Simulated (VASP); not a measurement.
# CrO2 (P4_2/mnm) in VASP: single point with PBE

Aim: the single point of CrO2 with PBE.

All numbers are computed with VASP 6.6.1; they aren't measurements. Logs are shortened: lines on timing, memory, paths and dates and some standing lists are left out, and cuts for length are marked.

**1. The cell of the first run**

Symmetry: P4_2/mnm, No. 136, tetragonal system. The conventional cell has a = 4.421 Å, b = 4.421 Å, c = 2.916 Å, α = 90.00°, β = 90.00°, γ = 90.00°. Cr (site symmetry mmm) has 6 O at 1.89 to 1.91 Å within 2.5 Å. Within 2.5 Å of O (site symmetry m2m) lie 3 Cr at 1.89 to 1.91 Å and 1 O at 2.47 Å.

**2. Single point, PBE, collinear spin, ferromagnetic start**

Input file INCAR:

```
PREC = Accurate ; ENCUT = 600
EDIFF = 1E-6 ; ISMEAR = -1
SIGMA = 0.05 ; LREAL = F
LASPH = T ; NELM = 200
ALGO = Normal ; ISIF = 2
LWAVE = F ; LCHARG = F
ISPIN = 2 ; MAGMOM = 2 2 0 0 0 0
LORBIT = 11 ; LMAXMIX = 4
GGA = PE ; NBANDS = 37
GGA_COMPAT = F
```

Input file KPOINTS:

```
Automatic mesh
0
Gamma
  3 3 4
```

Input file POSCAR:

```
CrO2
1.0
    4.4210000000      0.0000000000      0.0000000000
    0.0000000000      4.4210000000      0.0000000000
    0.0000000000      0.0000000000      2.9160000000
Cr O
2 4
Direct
    0.0000000000      0.0000000000      0.0000000000
    0.5000000000      0.5000000000      0.5000000000
    0.3024000000      0.3024000000      0.0000000000
   -0.3024000000     -0.3024000000      0.0000000000
    0.8024000000      0.1976000000      0.5000000000
    0.1976000000      0.8024000000      0.5000000000
```

Potentials or basis: VASP PAW PBE potentials, release 64 (Cr_pv, O).

The run is started by

```console
cat potpaw_PBE.64/Cr_pv/POTCAR potpaw_PBE.64/O/POTCAR > POTCAR
mpirun -np 1 vasp_std > vasp.out
```

OUTCAR:

```text
PREC = Accurate
   ENCUT = 600
   EDIFF = 1E-6
   ISMEAR = -1
   LREAL = F
   LASPH = T
   NELM = 200
   ISIF = 2
   ISPIN = 2
   LORBIT = 11
   GGA = PE

 ion  position               nearest neighbor table
   1  0.000  0.000  0.000-   3 1.89   4 1.89   5 1.91   6 1.91   5 1.91   6 1.91
   2  0.500  0.500  0.500-   5 1.89   6 1.89   3 1.91   4 1.91   3 1.91   4 1.91
   3  0.302  0.302  0.000-   1 1.89   2 1.91   2 1.91
   4  0.698  0.698  0.000-   1 1.89   2 1.91   2 1.91
   5  0.802  0.198  0.500-   2 1.89   1 1.91   1 1.91
   6  0.198  0.802  0.500-   2 1.89   1 1.91   1 1.91

  LATTYP: Found a simple tetragonal cell.
 ALAT       =     4.4210000000
 C/A-ratio  =     0.6595792807

  Lattice vectors:

 A1 = (   4.4210000000,   0.0000000000,   0.0000000000)
 A2 = (   0.0000000000,   4.4210000000,   0.0000000000)
 A3 = (   0.0000000000,   0.0000000000,   2.9160000000)

Analysis of symmetry for initial positions (statically):
=====================================================================
 Subroutine PRICEL returns:
 Original cell was already a primitive cell.

 Routine SETGRP: Setting up the symmetry group for a
 simple tetragonal supercell.

 Subroutine GETGRP returns: Found 16 space group operations
 (whereof  8 operations were pure point group operations)
 out of a pool of 16 trial point group operations.

The static configuration has the point symmetry D_2h.
 The point group associated with its full space group is D_4h.

Analysis of symmetry for dynamics (positions and initial velocities):
=====================================================================
 Subroutine PRICEL returns:
 Original cell was already a primitive cell.

 Routine SETGRP: Setting up the symmetry group for a
 simple tetragonal supercell.

 Subroutine GETGRP returns: Found 16 space group operations
 (whereof  8 operations were pure point group operations)
 out of a pool of 16 trial point group operations.

The dynamic configuration has the point symmetry D_2h.
 The point group associated with its full space group is D_4h.

Analysis of structural, dynamic, and magnetic symmetry:
=====================================================================
 Subroutine PRICEL returns:
 Original cell was already a primitive cell.

 Routine SETGRP: Setting up the symmetry group for a
 simple tetragonal supercell.

 Subroutine GETGRP returns: Found 16 space group operations
 (whereof  8 operations were pure point group operations)
 out of a pool of 16 trial point group operations.

The overall configuration has the point symmetry D_2h.
 The point group associated with its full space group is D_4h.

 Subroutine INISYM returns: Found 16 space group operations
 (whereof  8 operations are pure point group operations),
 and found     1 'primitive' translations

----------------------------------------------------------------------------------------

                                     Primitive cell

  volume of cell :      56.9939

  direct lattice vectors                    reciprocal lattice vectors
     4.421000000  0.000000000  0.000000000     0.226193169  0.000000000  0.000000000
     0.000000000  4.421000000  0.000000000     0.000000000  0.226193169  0.000000000
     0.000000000  0.000000000  2.916000000     0.000000000  0.000000000  0.342935528

  length of vectors
     4.421000000  4.421000000  2.916000000     0.226193169  0.226193169  0.342935528

  position of ions in fractional coordinates (direct lattice)
     0.000000000  0.000000000  0.000000000
     0.500000000  0.500000000  0.500000000
     0.302400000  0.302400000  0.000000000
     0.697600000  0.697600000  0.000000000
     0.802400000  0.197600000  0.500000000
     0.197600000  0.802400000  0.500000000

  ion indices of the primitive-cell ions
   primitive index   ion index
                 1           1
                 2           2
                 3           3
                 4           4
                 5           5
                 6           6

[... 29 lines left out ...]
  0.333333  0.000000  0.000000      4.000000
  0.333333  0.333333  0.000000      4.000000
  0.000000  0.000000  0.250000      2.000000
  0.333333  0.000000  0.250000      8.000000
  0.333333  0.333333  0.250000      8.000000
  0.000000  0.000000  0.500000      1.000000
  0.333333  0.000000  0.500000      4.000000
  0.333333  0.333333  0.500000      4.000000
   k-points           NKPTS =      9   k-points in BZ     NKDIM =      9   number of bands    NBANDS=     37
   number of dos      NEDOS =    301   number of ions     NIONS =      6
   total plane-waves  NPLWV =  31104
   dimension x,y,z NGX =    36 NGY =   36 NGZ =   24
   dimension x,y,z NGXF=    72 NGYF=   72 NGZF=   48
   ions per type =               2   4
   NGX,Y,Z   is equivalent  to a cutoff of  13.54, 13.54, 13.68 a.u.
   NGXF,Y,Z  is equivalent  to a cutoff of  27.07, 27.07, 27.37 a.u.
 SYSTEM =  unknown system
   PREC   = accura    normal or accurate (medium, high low for compatibility)
   ISTART =      0    job   : 0-new  1-cont  2-samecut
   ICHARG =      2    charge: 1-file 2-atom 10-const
   ISPIN  =      2    spin polarized calculation?
   LNONCOLLINEAR =      F non collinear calculations
   LSORBIT =      F    spin-orbit coupling
   LASPH  =      T    aspherical Exc in radial PAW
   ENCUT  =  600.0 eV  44.10 Ry    6.64 a.u.   8.83  8.83  5.82*2*pi/ulx,y,z
   NELM   =    200;   NELMIN=  2; NELMDL= -5     # of ELM steps
   EDIFF  = 0.1E-05   stopping-criterion for ELM
   LREAL  =      F    real-space projection
   EDIFFG = 0.1E-04   stopping-criterion for IOM
   NSW    =      0    number of steps for IOM
   IBRION =     -1    ionic relax: 0-MD 1-quasi-New 2-CG
   NFREE  =      0    steps in history (QN), initial steepest desc. (CG)
   ISIF   =      2    stress and relaxation
   ISYM   =      2    0-nonsym 1-usesym 2-fastsym
   POTIM  = 0.5000    time-step for ionic-motion
   TEBEG  =    0.0;   TEEND  =   0.0 temperature during run
   PSTRESS=    0.0 pullay stress
   NELECT =      48.0000    total number of electrons
   NUPDOWN=      -1.0000    fix difference up-down
   EMIN   =  10.00;   EMAX   =-10.00  energy-range for DOS
   EFERMI =   0.00;   METHOD = LEGACY
   ISMEAR =    -1;   SIGMA  =   0.05  broadening in eV -4-tet -1-fermi 0-gaus
   EFERMI_NEDOS =   21; number of points for ismear=-14 and -15
   IALGO  =     38    algorithm
   IMIX   =      4    mixing-type and parameters
     AMIX     =   0.40;   BMIX     =  1.00
     AMIX_MAG =   1.60;   BMIX_MAG =  1.00
  volume/ion in A,a.u.               =       9.50        64.10
  Fermi-wavevector in a.u.,A,eV,Ry     =   1.546010  2.921536 32.519937  2.390148
  Thomas-Fermi vector in A             =   2.651307
   LORBIT       =     11    0 simple, 1 ext, 2 COOP (PROOUT), +10 PAW based schemes
   GGA     = PE    functional components
   LHFCALC =     F    Hartree Fock is set to
   AEXX    =    0.0000 exact exchange contribution
   IVDW    =     0    specifies the selected vdW correction
   LEPSILON=     F    determine dielectric tensor
   LRPA    =     F    only Hartree local field effects (RPA)
 spin polarized calculation
  energy-cutoff  :      600.00
  volume of cell :       56.99
 maximum number of plane-waves:      1931
 NGX is ok and might be reduce to    36

 number of electron      48.0000013 magnetization       3.9997550

 Free energy of the ion-electron system (eV)
  ---------------------------------------------------
  ext. energy  EPLUGINS =         0.00000000
  ---------------------------------------------------
  free energy    TOTEN  =       -50.35071652 eV

  energy without entropy =      -50.33978334  energy(sigma->0) =      -50.34524993

 E-fermi :   5.6361     XC(G=0): -11.9117

 val. band max:        5.5529816597   @ k =   0.3333   0.0000   0.0000
 cond. band min:       5.6777225135   @ k =   0.0000   0.0000   0.5000
 fundamental gap:      0.1247408538
 Fermi energy:         5.6361236200

 spin component 1

 k-point     1 :       0.0000    0.0000    0.0000
  band No.  band energies     occupation
      1     -39.2541      1.00000
      2     -39.2541      1.00000
      3     -39.1245      1.00000
      4     -39.1245      1.00000
      5     -39.0584      1.00000
      6     -39.0442      1.00000
[... 340 lines left out ...]
     35      17.1059      0.00000
     36      17.8490      0.00000
 Fermi energy:         5.6361236200

 spin component 2

 k-point     1 :       0.0000    0.0000    0.0000
  band No.  band energies     occupation
      1     -37.2385      1.00000
      2     -37.2385      1.00000
      3     -36.8768      1.00000
      4     -36.8768      1.00000
      5     -36.7007      1.00000
      6     -36.6837      1.00000
[... 340 lines left out ...]
     35      17.2763      0.00000
     36      17.9848      0.00000
 [bands above 36 left out]

------------------------ aborting loop because EDIFF is reached ----------------------------------------

  FORCE on cell =-STRESS in cart. coord.  units (eV):
  Direction    XX          YY          ZZ          XY          YZ          ZX
  --------------------------------------------------------------------------------------
  -------------------------------------------------------------------------------------
  Total        1.0949614      1.0949614      1.1057260      0.0000000      0.0000000      0.0000000
  in kB       30.7808672     30.7808672     31.0834752      0.0000000      0.0000000      0.0000000
  external PRESSURE =      30.8817366 kB  Pullay stress =       0.0000000 kB

 VOLUME and BASIS-vectors are now :
 -----------------------------------------------------------------------------
  energy-cutoff  :      600.00
  volume of cell :       56.99
      direct lattice vectors                 reciprocal lattice vectors
     4.421000000  0.000000000  0.000000000     0.226193169  0.000000000  0.000000000
     0.000000000  4.421000000  0.000000000     0.000000000  0.226193169  0.000000000
     0.000000000  0.000000000  2.916000000     0.000000000  0.000000000  0.342935528

 POSITION                                       TOTAL-FORCE (eV/Angst)
 -----------------------------------------------------------------------------------
      0.00000      0.00000      0.00000         0.000000      0.000000      0.000000
      2.21050      2.21050      1.45800         0.000000      0.000000      0.000000
      1.33691      1.33691      0.00000         0.066427      0.066427     -0.000000
      3.08409      3.08409      0.00000        -0.066427     -0.066427      0.000000
      3.54741      0.87359      1.45800         0.066427     -0.066427      0.000000
      0.87359      3.54741      1.45800        -0.066427      0.066427     -0.000000
 -----------------------------------------------------------------------------------
    total drift:                               -0.000000      0.000000      0.000000

  FREE ENERGIE OF THE ION-ELECTRON SYSTEM (eV)
  ---------------------------------------------------
  free  energy   TOTEN  =       -50.3507165248 eV

  energy  without entropy=      -50.3397833354  energy(sigma->0) =      -50.34524993

 total charge

# of ion       s       p       d       tot
------------------------------------------
    1        0.366   6.465   4.029  10.861
    2        0.366   6.465   4.029  10.861
    3        1.569   3.466   0.000   5.035
    4        1.569   3.466   0.000   5.035
    5        1.569   3.466   0.000   5.035
    6        1.569   3.466   0.000   5.035
--------------------------------------------------
tot          7.007  26.796   8.059  41.862

 magnetization (x)

# of ion       s       p       d       tot
------------------------------------------
    1        0.025   0.032   2.044   2.100
    2        0.025   0.032   2.044   2.100
    3       -0.003  -0.073   0.000  -0.075
    4       -0.003  -0.073   0.000  -0.075
    5       -0.003  -0.073   0.000  -0.075
    6       -0.003  -0.073   0.000  -0.075
--------------------------------------------------
tot          0.039  -0.228   4.088   3.899
```

Run time: 92 s. Hardware: 1 thread of AMD EPYC 7R43 (Zen 3), shared host; peak memory 0.17 GiB.

What came out:

```
Free energy                                           : -50.3507 eV
Pressure                                              : 3.1 GPa
Largest force                                         : 0.094 eV/Å
Band gap on the k mesh                                : zero (filled and empty bands overlap)
Net moment                                            : 4.00 μB per cell
Site moments                                          : Cr +2.10; O -0.07 μB
Valence electrons inside the program's atomic spheres : Cr 10.86; O 5.04
```

Forces in eV/Å, atoms in the order of the input:
```
Cr   0.000  0.000  0.000
Cr   0.000  0.000  0.000
O    0.066  0.066  0.000
O   -0.066 -0.066  0.000
O    0.066 -0.066  0.000
O   -0.066  0.066  0.000
```

Caveat: the k points lie up to 0.54 Å⁻¹ apart, too coarse for converged energies and pressures of a metal; semilocal functionals often make such compounds metallic where correlation or magnetic order opens a gap, which also shifts bond lengths; the run started ferromagnetic, and an antiferromagnetic order may lie lower in energy. With open d or f shells a metallic result of PBE can be an artefact of self-interaction; +U or a hybrid may open a gap.

The gap in the log of VASP goes by the Fermi energy; the results here count the filled bands.